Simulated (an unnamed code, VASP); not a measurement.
**Two plane-wave programs on TiN**

```xyz
2
Lattice="0.0000 2.0734 2.0734 2.0734 0.0000 2.0734 2.0734 2.0734 0.0000" Properties=species:S:1:pos:R:3 pbc="T T T"
Ti    0.0000    0.0000    0.0000
N     2.0734    2.0734    2.0734
```

Change from the starting cell: volume scaled by 0.94, PAW files.

Alike in both runs: task single point; functional r2SCAN; k mesh 17 × 17 × 17; occupations fermi-dirac, width 0.1 eV; no spin polarisation.

```csv
,VASP,unnamed code
version,VASP 6.6.1,unnamed code
potentials or method,"VASP PAW PBE potentials, release 64 (Ti_sv, N_h)","PAW with the unnamed code's default frozen-core files, scalar-relativistic"
plane-wave cutoff (eV),1460,500
valence electrons in the cell,17,17
```

The unnamed code gave:

| Item | Value |
| --- | --- |
| pressure (GPa) | 20.8 |

Which values does VASP return?

Pressure (GPa): 22.5.

VASP's potentials were made for PBE, not for r2SCAN.

Cost of the runs:

- unnamed code: 4.9 s of wall time on 1 thread of an Intel Xeon 6975P-C (Granite Rapids), started by `dft run input.yaml --threads 1 --pin off --max-ram 2048MiB --backend cpu --events-out ev --progress --plain --runs-dir out`.

Each run was timed once on a shared host, so it is rough. A time includes anything else that the run computed. The unnamed code was a development build.
